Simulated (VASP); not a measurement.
# Si2Ni (Fm-3m) in VASP: notebook

Runs on Si2Ni. Level: LDA. Tasks: single point, relaxation of cell and atoms.

Everything below comes from runs of VASP 6.6.1. Logs are shortened: lines on timing, memory, paths and dates and some standing lists are left out, and cuts for length are marked.

## Step 1: The cell of the first run

The structure is cubic, space group Fm-3m (No. 225). Conventional cell: a = 5.351 Å, b = 5.351 Å, c = 5.351 Å, α = 90.00°, β = 90.00°, γ = 90.00°. Within 3.1 Å of Si (site symmetry -43m) lie 4 Ni at 2.32 Å and 6 Si at 2.68 Å. Within 3.1 Å of Ni (site symmetry m-3m) lie 8 Si at 2.32 Å.

## Step 2: Single point, LDA

The input, INCAR:

```
PREC     = Accurate       # precision mode
ENCUT    = 600            # plane-wave cutoff, eV
EDIFF    = 1E-6           # SCF threshold, eV
ISMEAR   = 0              # smearing method
SIGMA    = 0.1            # smearing width, eV
LREAL    = False          # projectors in reciprocal space
LASPH    = True           # aspherical terms in the spheres
NELM     = 120            # most SCF steps
ALGO     = Normal         # electronic algorithm
ISIF     = 2              # what is computed and relaxed
LWAVE    = False          # write WAVECAR
LCHARG   = False          # write CHGCAR
NBANDS   = 16             # bands
GGA_COMPAT= False
```

The input, KPOINTS:

```
regular mesh
0
Gamma
  14 14 14
```

The input, POSCAR:

```
Si2Ni
1.0
    0.0000000000      2.6755966497      2.6755966497
    2.6755966497      0.0000000000      2.6755966497
    2.6755966497      2.6755966497      0.0000000000
Si Ni
2 1
Direct
    0.2500000000      0.2500000000      0.2500000000
    0.7500000000      0.7500000000      0.7500000000
    0.0000000000      0.0000000000      0.0000000000
```

Potentials or basis: VASP PAW LDA potentials, release 64 (Si, Ni).

Started as:

```console
$ cat potpaw_LDA.64/Si/POTCAR potpaw_LDA.64/Ni/POTCAR > POTCAR
$ mpirun -np 1 vasp_std > vasp.out
```

OUTCAR:

```text
PREC = Accurate
   ENCUT = 600
   EDIFF = 1E-6
   ISMEAR = 0
   LREAL = False
   LASPH = True
   NELM = 120
   ISIF = 2

 ion  position               nearest neighbor table
   1  0.250  0.250  0.250-   3 2.32   3 2.32   3 2.32   3 2.32   2 2.68   2 2.68   2 2.68   2 2.68
                             2 2.68   2 2.68
   2  0.750  0.750  0.750-   3 2.32   3 2.32   3 2.32   3 2.32   1 2.68   1 2.68   1 2.68   1 2.68
                             1 2.68   1 2.68
   3  0.000  0.000  0.000-   2 2.32   2 2.32   2 2.32   1 2.32   2 2.32   1 2.32   1 2.32   1 2.32

  LATTYP: Found a face centered cubic cell.
 ALAT       =     5.3511932994

  Lattice vectors:

 A1 = (   0.0000000000,   2.6755966497,   2.6755966497)
 A2 = (   2.6755966497,   0.0000000000,   2.6755966497)
 A3 = (   2.6755966497,   2.6755966497,   0.0000000000)

Analysis of symmetry for initial positions (statically):
=====================================================================
 Subroutine PRICEL returns:
 Original cell was already a primitive cell.

 Routine SETGRP: Setting up the symmetry group for a
 face centered cubic supercell.

 Subroutine GETGRP returns: Found 48 space group operations
 (whereof 48 operations were pure point group operations)
 out of a pool of 48 trial point group operations.

The static configuration has the point symmetry O_h .

Analysis of symmetry for dynamics (positions and initial velocities):
=====================================================================
 Subroutine PRICEL returns:
 Original cell was already a primitive cell.

 Routine SETGRP: Setting up the symmetry group for a
 face centered cubic supercell.

 Subroutine GETGRP returns: Found 48 space group operations
 (whereof 48 operations were pure point group operations)
 out of a pool of 48 trial point group operations.

The dynamic configuration has the point symmetry O_h .

 Subroutine INISYM returns: Found 48 space group operations
 (whereof 48 operations are pure point group operations),
 and found     1 'primitive' translations

----------------------------------------------------------------------------------------

                                     Primitive cell

  volume of cell :      38.3082

  direct lattice vectors                    reciprocal lattice vectors
     0.000000000  2.675596650  2.675596650    -0.186874206  0.186874206  0.186874206
     2.675596650  0.000000000  2.675596650     0.186874206 -0.186874206  0.186874206
     2.675596650  2.675596650  0.000000000     0.186874206  0.186874206 -0.186874206

  length of vectors
     3.783865069  3.783865069  3.783865069     0.323675620  0.323675620  0.323675620

  position of ions in fractional coordinates (direct lattice)
     0.250000000  0.250000000  0.250000000
     0.750000000  0.750000000  0.750000000
     0.000000000  0.000000000  0.000000000

  ion indices of the primitive-cell ions
   primitive index   ion index
                 1           1
                 2           2
                 3           3

----------------------------------------------------------------------------------------

 KPOINTS: regular mesh

Automatic generation of k-mesh.
 Grid dimensions read from file:
 generate k-points for:   14   14   14

 Generating k-lattice:

  Cartesian coordinates                     Fractional coordinates (reciprocal lattice)
    -0.013348158  0.013348158  0.013348158     0.071428571  0.000000000  0.000000000
     0.013348158 -0.013348158  0.013348158     0.000000000  0.071428571  0.000000000
     0.013348158  0.013348158 -0.013348158     0.000000000  0.000000000  0.071428571

  Length of vectors
     0.023119687  0.023119687  0.023119687

  Shift w.r.t. Gamma in fractional coordinates (k-lattice)
     0.000000000  0.000000000  0.000000000

 Subroutine IBZKPT returns following result:
 ===========================================

 Found    104 irreducible k-points:

 Following reciprocal coordinates:
            Coordinates               Weight
  0.000000  0.000000  0.000000      1.000000
  0.071429  0.000000  0.000000      8.000000
  0.142857  0.000000  0.000000      8.000000
  0.214286  0.000000  0.000000      8.000000
  0.285714  0.000000  0.000000      8.000000
  0.357143  0.000000  0.000000      8.000000
[... 16 lines left out ...]
  0.214286  0.142857  0.000000     24.000000
  0.285714  0.142857  0.000000     24.000000
 [... further k-points ...]
   k-points           NKPTS =    104   k-points in BZ     NKDIM =    104   number of bands    NBANDS=     16
   number of dos      NEDOS =    301   number of ions     NIONS =      3
   total plane-waves  NPLWV =  27000
   dimension x,y,z NGX =    30 NGY =   30 NGZ =   30
   dimension x,y,z NGXF=    60 NGYF=   60 NGZF=   60
   ions per type =               2   1
   NGX,Y,Z   is equivalent  to a cutoff of  13.18, 13.18, 13.18 a.u.
   NGXF,Y,Z  is equivalent  to a cutoff of  26.36, 26.36, 26.36 a.u.
 SYSTEM =  unknown system
   PREC   = accura    normal or accurate (medium, high low for compatibility)
   ISTART =      0    job   : 0-new  1-cont  2-samecut
   ICHARG =      2    charge: 1-file 2-atom 10-const
   ISPIN  =      1    spin polarized calculation?
   LNONCOLLINEAR =      F non collinear calculations
   LSORBIT =      F    spin-orbit coupling
   LASPH  =      T    aspherical Exc in radial PAW
   ENCUT  =  600.0 eV  44.10 Ry    6.64 a.u.   7.56  7.56  7.56*2*pi/ulx,y,z
   NELM   =    120;   NELMIN=  2; NELMDL= -5     # of ELM steps
   EDIFF  = 0.1E-05   stopping-criterion for ELM
   LREAL  =      F    real-space projection
   EDIFFG = 0.1E-04   stopping-criterion for IOM
   NSW    =      0    number of steps for IOM
   IBRION =     -1    ionic relax: 0-MD 1-quasi-New 2-CG
   NFREE  =      0    steps in history (QN), initial steepest desc. (CG)
   ISIF   =      2    stress and relaxation
   ISYM   =      2    0-nonsym 1-usesym 2-fastsym
   POTIM  = 0.5000    time-step for ionic-motion
   TEBEG  =    0.0;   TEEND  =   0.0 temperature during run
   PSTRESS=    0.0 pullay stress
   NELECT =      18.0000    total number of electrons
   NUPDOWN=      -1.0000    fix difference up-down
   EMIN   =  10.00;   EMAX   =-10.00  energy-range for DOS
   EFERMI =   0.00;   METHOD = LEGACY
   ISMEAR =     0;   SIGMA  =   0.10  broadening in eV -4-tet -1-fermi 0-gaus
   EFERMI_NEDOS =   21; number of points for ismear=-14 and -15
   IALGO  =     38    algorithm
   IMIX   =      4    mixing-type and parameters
     AMIX     =   0.40;   BMIX     =  1.00
     AMIX_MAG =   1.60;   BMIX_MAG =  1.00
  volume/ion in A,a.u.               =      12.77        86.17
  Fermi-wavevector in a.u.,A,eV,Ry     =   1.272726  2.405104 22.039156  1.619832
  Thomas-Fermi vector in A             =   2.405589
   LORBIT       =      0    0 simple, 1 ext, 2 COOP (PROOUT), +10 PAW based schemes
   GGA     = CA    functional components
   LHFCALC =     F    Hartree Fock is set to
   AEXX    =    0.0000 exact exchange contribution
   IVDW    =     0    specifies the selected vdW correction
   LEPSILON=     F    determine dielectric tensor
   LRPA    =     F    only Hartree local field effects (RPA)
 non-spin polarized calculation
 Gauss-broadening in eV      SIGMA  =   0.10
  energy-cutoff  :      600.00
  volume of cell :       38.31
 maximum number of plane-waves:      1299
   NGX = 15   NGY = 15   NGZ = 15

 number of electron      18.0000000 magnetization

 Free energy of the ion-electron system (eV)
  ---------------------------------------------------
  ext. energy  EPLUGINS =         0.00000000
  ---------------------------------------------------
  free energy    TOTEN  =       -19.90124871 eV

  energy without entropy =      -19.89691528  energy(sigma->0) =      -19.89908200

 E-fermi :  10.8615     XC(G=0): -11.8967

 val. band max:       10.7984505835   @ k =   0.4286   0.2857   0.0000
 cond. band min:      10.8713464009   @ k =  -0.2143   0.1429   0.0000
 fundamental gap:      0.0728958174
 Fermi energy:        10.8614666583

 k-point     1 :       0.0000    0.0000    0.0000
  band No.  band energies     occupation
      1      -3.2846      2.00000
      2       5.3827      2.00000
      3       5.3827      2.00000
      4       5.3827      2.00000
      5       7.1130      2.00000
      6       7.1130      2.00000
[... 8 lines left out ...]
     15      15.5690      0.00000
     16      15.5690      0.00000

 k-point     2 :       0.0714    0.0000    0.0000
  band No.  band energies     occupation
      1      -3.2072      2.00000
      2       5.2363      2.00000
      3       5.4075      2.00000
      4       5.4075      2.00000
      5       7.0981      2.00000
      6       7.0981      2.00000
[... 8 lines left out ...]
     15      15.2498      0.00000
     16      15.4225      0.00000

 k-point     3 :       0.1429    0.0000    0.0000
  band No.  band energies     occupation
      1      -2.9762      2.00000
      2       4.8160      2.00000
      3       5.4772      2.00000
      4       5.4772      2.00000
      5       7.0628      2.00000
      6       7.0628      2.00000
[... 8 lines left out ...]
     15      15.0803      0.00000
     16      15.4656      0.00000

 k-point     4 :       0.2143    0.0000    0.0000
  band No.  band energies     occupation
      1      -2.5945      2.00000
      2       4.1579      2.00000
      3       5.5763      2.00000
      4       5.5763      2.00000
      5       7.0335      2.00000
      6       7.0335      2.00000
[... 8 lines left out ...]
     15      15.7890      0.00000
     16      16.5148      0.00000
[... 324 lines left out ...]
 k-point    22 :       0.1429    0.1429    0.0000
  band No.  band energies     occupation
      1      -2.8734      2.00000
      2       4.8708      2.00000
      3       5.4309      2.00000
      4       5.4309      2.00000
      5       6.8459      2.00000
      6       7.1903      2.00000
[... 8 lines left out ...]
     15      16.2427      0.00000
     16      16.2427      0.00000

 k-point    23 :       0.2143    0.1429    0.0000
  band No.  band energies     occupation
      1      -2.5932      2.00000
      2       4.5094      2.00000
      3       5.4786      2.00000
      4       5.5022      2.00000
      5       6.6984      2.00000
      6       7.2197      2.00000
[... 8 lines left out ...]
     15      16.9483      0.00000
     16      17.0534      0.00000

 k-point    24 :       0.2857    0.1429    0.0000
  band No.  band energies     occupation
      1      -2.1651      2.00000
      2       3.9040      2.00000
      3       5.5593      2.00000
      4       5.5963      2.00000
      5       6.5776      2.00000
      6       7.2495      2.00000
[... 8 lines left out ...]
     15      17.9496      0.00000
     16      18.2009      0.00000

 [... further k-points ...]

------------------------ aborting loop because EDIFF is reached ----------------------------------------

  FORCE on cell =-STRESS in cart. coord.  units (eV):
  Direction    XX          YY          ZZ          XY          YZ          ZX
  --------------------------------------------------------------------------------------
  -------------------------------------------------------------------------------------
  Total        0.0331472      0.0331472      0.0331472      0.0000000      0.0000000      0.0000000
  in kB        1.3863247      1.3863247      1.3863247      0.0000000      0.0000000      0.0000000
  external PRESSURE =       1.3863247 kB  Pullay stress =       0.0000000 kB

 VOLUME and BASIS-vectors are now :
 -----------------------------------------------------------------------------
  energy-cutoff  :      600.00
  volume of cell :       38.31
      direct lattice vectors                 reciprocal lattice vectors
     0.000000000  2.675596650  2.675596650    -0.186874206  0.186874206  0.186874206
     2.675596650  0.000000000  2.675596650     0.186874206 -0.186874206  0.186874206
     2.675596650  2.675596650  0.000000000     0.186874206  0.186874206 -0.186874206

 POSITION                                       TOTAL-FORCE (eV/Angst)
 -----------------------------------------------------------------------------------
      1.33780      1.33780      1.33780        -0.000000     -0.000000     -0.000000
      4.01339      4.01339      4.01339         0.000000      0.000000      0.000000
      0.00000      0.00000      0.00000         0.000000      0.000000      0.000000
 -----------------------------------------------------------------------------------
    total drift:                                0.000000     -0.000000     -0.000000

  FREE ENERGIE OF THE ION-ELECTRON SYSTEM (eV)
  ---------------------------------------------------
  free  energy   TOTEN  =       -19.9012487122 eV

  energy  without entropy=      -19.8969152831  energy(sigma->0) =      -19.89908200
```

Run time: 60 s. Hardware: 1 thread of Intel Xeon (Emerald Rapids), shared host; peak memory 0.2 GiB.

What came out:

* Free energy: -19.9012 eV
* Pressure: 0.1 GPa
* Band gap on the k mesh: zero (bands 9 and 10 overlap by 2.16 eV)

Spin polarisation is off, so any magnetic state and its effect on volume and gap are missing.

## Step 3: Relaxation of cell and atoms, LDA

This run uses another cell than the first one, of 13.02 Å³/atom.

The input, INCAR:

```
SYSTEM = Si2Ni
  ALGO = Normal
  EDIFF = 1E-7
  EDIFFG = -0.005
  ENCUT = 600
  GGA = CA
  GGA_COMPAT = .FALSE.
  IBRION = 2
  ISIF = 3
  ISMEAR = 0
  LASPH = .TRUE.
  LCHARG = .FALSE.
  LREAL = .FALSE.
  LWAVE = .FALSE.
  NELM = 120
  NELMIN = 4
  NSW = 100
  PREC = Accurate
  SIGMA = 0.1
```

The input, KPOINTS:

```
k-points
0
G
  14 14 14
  0 0 0
```

The input, POSCAR:

```
Si2Ni
1.0
    0.0000000000      2.6931550400      2.6931550400
    2.6931550400      0.0000000000      2.6931550400
    2.6931550400      2.6931550400      0.0000000000
Si Ni
2 1
Direct
    0.2500000000      0.2500000000      0.2500000000
    0.7500000000      0.7500000000      0.7500000000
    0.0000000000      0.0000000000      0.0000000000
```

Potentials or basis: VASP PAW LDA potentials, release 64 (Si, Ni).

Started as:

```console
$ cat potpaw_LDA.64/Si/POTCAR potpaw_LDA.64/Ni/POTCAR > POTCAR
$ mpirun -np 1 vasp_std > vasp.out
```

It took 2.5 min on 1 thread of Intel Xeon (Emerald Rapids), shared host; peak memory 0.2 GiB.

The run converged. Its results:

* Free energy: -19.9015 eV
* Relaxed volume: 12.79 Å³/atom
* Relaxed cell: a = 3.786 Å, b = 3.786 Å, c = 3.786 Å, α = 60.00°, β = 60.00°, γ = 60.00°
* Space group after relaxing (to 0.1 Å): Fm-3m (No. 225)
* Energy gained by relaxing: 2.2 meV/atom
* Ionic steps: 3
* Pressure after relaxing: 0.0 GPa
* Band gap on the k mesh: zero (bands 9 and 10 overlap by 2.16 eV)

The path:
```tsv
step	energy change (eV)	largest force (eV/Å)	pressure (GPa)	volume (Å³)
1	0.0000	0.0000	-2.91	39.07
2	-0.0013	0.0000	2.75	37.75
3	-0.0065	0.0000	-0.01	38.36
```

Final structure:
```xyz
3
Lattice="0.0000 2.6769 2.6769 2.6769 0.0000 2.6769 2.6769 2.6769 0.0000" Properties=species:S:1:pos:R:3 pbc="T T T"
Si    1.3384    1.3384    1.3384
Si    4.0153    4.0153    4.0153
Ni    0.0000    0.0000    0.0000
```

Levels at points of the mesh, in eV from the Fermi level:
| k point | band 6 | band 7 | band 8 | band 9 | band 10 | band 11 | band 12 | band 13 |
| --- | --- | --- | --- | --- | --- | --- | --- | --- |
| (0.00, 0.00, 0.00) | -3.74 | -0.20 | 1.70 | 1.70 | 1.70 | 2.19 | 2.19 | 2.19 |
| (0.50, 0.00, 0.00) | -3.56 | -3.56 | -1.54 | -1.54 | 1.73 | 1.79 | 1.79 | 2.68 |
| (0.50, 0.50, 0.00) | -3.85 | -3.85 | -3.65 | -3.32 | -0.46 | 1.28 | 7.73 | 8.41 |

The gap in the log of VASP goes by the Fermi energy; the results here count the filled bands.